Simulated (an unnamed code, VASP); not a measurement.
**One calculation of Te2Mo, two programs**

```
Mo Te
1.0
     3.55510    0.00000    0.00000
    -1.77755    3.07880    0.00000
     0.00000    0.00000   30.83293
Mo Te
1 2
Direct
  0.33333 0.66667 0.29190
  0.66667 0.33333 0.35053
  0.66667 0.33333 0.23326
```

Alike in both runs: functional PBE; k mesh 12 × 12 × 1; occupations gaussian, width 0.02 eV; no spin polarisation.

The unnamed code relaxed the structure, and its values are those at the end. VASP's run is a single point on that final structure, the one shown.

```csv
,VASP,unnamed code
version,VASP 6.6.1,unnamed code
potentials or method,"VASP PAW PBE potentials, release 64 (Mo_sv, Te), cutoff 400 eV","scalar-relativistic, plane waves, PAW"
valence electrons in the cell,26,46
```

```tsv
	VASP	unnamed code	unnamed code less VASP
gap on the k mesh at the Fermi level (eV)	1.08	1.08	+0.001
least direct gap on the mesh (eV)	1.08	1.08	+0.001
rms of the force components (eV/Å)	0.007	0.000	-0.0066
```

VASP's potentials hold 26 valence electrons a cell and the unnamed code's 46, so a difference there can come from the potentials and not from the codes. The unnamed code's warnings: slab cell height set.

Spin-orbit coupling is off throughout.

How long it took:

|  | unnamed code | VASP |
| --- | --- | --- |
| wall time | 36 s | not given |
| run on | 4 threads | 1 core |
| processor | Intel Xeon Platinum 8259CL (Skylake/Cascade Lake) | AMD EPYC 9R45 (Zen 5) |
| launch command | `dft run input.yaml --threads 4 --pin off --max-ram 11264MiB --backend cpu --events-out ev --progress --plain --runs-dir out` | `mpirun -np 1 vasp_std > vasp.out` |

Each time is that of a single run on a shared host, so it is rough. The unnamed code's time covers its whole relaxation, of 6 steps. The unnamed code was a development build.
